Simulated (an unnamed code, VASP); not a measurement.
## Be2CdO3 in VASP and in the unnamed code

The input INCAR:

```
SYSTEM = Be2CdO3
PREC = Accurate
ENCUT = 600
EDIFF = 1E-7
ISMEAR = 0
SIGMA = 0.02
LREAL = .FALSE.
LASPH = .TRUE.
NELM = 120
ALGO = Normal
ISIF = 3
LWAVE = .FALSE.
LCHARG = .FALSE.
GGA = PE
IBRION = 2
NSW = 100
EDIFFG = -0.01
GGA_COMPAT = .FALSE.
NELMIN = 4
```

The input KPOINTS:

```
Automatic mesh
0
G
  6 6 6
  0 0 0
```

Contents of POSCAR:

```
Be2CdO3
1.0
    4.5534455419     -2.5972506267      0.0000000000
    4.5534455419      2.5972506267      0.0000000000
    0.0000000000      0.0000000000      4.7295429062
Be Cd O
4 2 6
Direct
    0.4747136478      0.1656475074      0.4964607915
    0.1656475074      0.4747136478      0.9964607915
    0.5252863522      0.8343524926      0.9964607915
    0.8343524926      0.5252863522      0.4964607915
    0.1891638711      0.8108361289      0.5132517495
    0.8108361289      0.1891638711      0.0132517495
    0.1591931195      0.4193999895      0.6473237829
    0.5806000105      0.8408068805      0.6473237829
    0.7467621745      0.2532378255      0.5394791019
    0.4193999895      0.1591931195      0.1473237829
    0.8408068805      0.5806000105      0.1473237829
    0.2532378255      0.7467621745      0.0394791019
```

Input for the unnamed code:

```yaml
crystal:
  lattice:
    - [4.5534455419, -2.5972506267, 0.0]
    - [4.5534455419, 2.5972506267, 0.0]
    - [0.0, 0.0, 4.7295429062]
  atoms:
    - { symbol: Be, position: [0.4747136478, 0.1656475074, 0.4964607915] }
    - { symbol: Be, position: [0.1656475074, 0.4747136478, 0.9964607915] }
    - { symbol: Be, position: [0.5252863522, 0.8343524926, 0.9964607915] }
    - { symbol: Be, position: [0.8343524926, 0.5252863522, 0.4964607915] }
    - { symbol: Cd, position: [0.1891638711, 0.8108361289, 0.5132517495] }
    - { symbol: Cd, position: [0.8108361289, 0.1891638711, 0.0132517495] }
    - { symbol: O, position: [0.1591931195, 0.4193999895, 0.6473237829] }
    - { symbol: O, position: [0.5806000105, 0.8408068805, 0.6473237829] }
    - { symbol: O, position: [0.7467621745, 0.2532378255, 0.5394791019] }
    - { symbol: O, position: [0.4193999895, 0.1591931195, 0.1473237829] }
    - { symbol: O, position: [0.8408068805, 0.5806000105, 0.1473237829] }
    - { symbol: O, position: [0.2532378255, 0.7467621745, 0.0394791019] }
basis:
  ecutwfc: 420
kpoints:
  mp_grid: { grid: [6, 6, 6] }
hamiltonian:
  xc: pbe
scf:
  occupations: { method: gaussian, width: 0.02 }
output:
  forces: true
  stress: true
  eigenvalues: true
relax:
  adjacent_minimum: "off"
  f_tol: 0.01
  max_steps: 80
  cell: { stress_tol: 0.05 }
```

Alike in both runs: task relaxation of cell and atoms; functional PBE; k mesh 6 × 6 × 6; occupations gaussian, width 0.02 eV; no spin polarisation.

```csv
,VASP,unnamed code
version,VASP 6.6.1,unnamed code
potentials or method,"VASP PAW PBE potentials, release 64 (Be, Cd, O)","scalar-relativistic, plane waves, PAW"
plane-wave cutoff (eV),600,420
valence electrons in the cell,68,84
```

```tsv
	VASP	unnamed code	unnamed code less VASP
gap on the k mesh at the Fermi level, each at its own relaxed structure (eV)	1.95	2.00	+0.051
relaxed volume (Å³/atom)	9.32	9.30	-0.027
relaxed length of the cell vector where the two differ most in proportion (Å)	4.733	4.727	-0.0056
```

VASP's potentials hold 68 valence electrons a cell and the unnamed code's 84, so a difference there can come from the potentials and not from the codes.

Cost of the runs:

- unnamed code: 117 s of wall time on 1 thread of an Intel Xeon Platinum 8259CL (Skylake/Cascade Lake), started by `dft run input.yaml --threads 1 --pin off --max-ram 2560MiB --backend cpu --events-out ev --progress --plain --runs-dir out`.

Each time is that of a single run on a host shared with other jobs, which can slow it. The unnamed code's time covers its whole relaxation, of 4 steps. The unnamed code was a development build.
